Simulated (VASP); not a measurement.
# Se: phonons with BLYP+D4

Crystal: Se.

```
Se
1.0
     4.36620    0.00000    0.00000
    -2.18310    3.78124    0.00000
     0.00000    0.00000    4.95360
Se
3
Cartesian
  1.6910 2.9289 0.0000
  -0.4921 0.8523 3.3024
  0.9841 0.0000 1.6512
```

```
Program                : VASP 6.6.1
Task                   : phonons
Functional             : BLYP
Dispersion             : D4
Potentials or basis    : VASP PAW PBE potentials, release 64 (Se)
Cutoff                 : 520 eV
k mesh                 : 7 × 7 × 6
Occupations            : gaussian, width 0.01 eV
Spin                   : no spin polarisation
Dipole correction      : no
Further INCAR settings : ALGO = Normal; EDIFF = 1e-08; NBANDS = 16; IBRION = 6; POTIM = 0.015; NSW = 1
```

| Property | Result |
| --- | --- |
| Highest phonon frequency at Γ | 244 cm⁻¹ |
| Dispersion energy per atom | -0.664 eV |

Phonon frequencies in cm⁻¹ (negative: imaginary):
```tsv
q point	frequencies
(0.000, 0.000, 0.000)	0 0 0 91 136 136 243 243 244
```

Wall time 6.3 min on 1 thread of Intel(R) Xeon(R) Platinum 8259CL CPU @ 2.50GHz (Skylake/Cascade Lake), on a shared host, peak memory 0.39 GiB.

Caveat: the cell stands under pressure or tension, which shifts response properties.
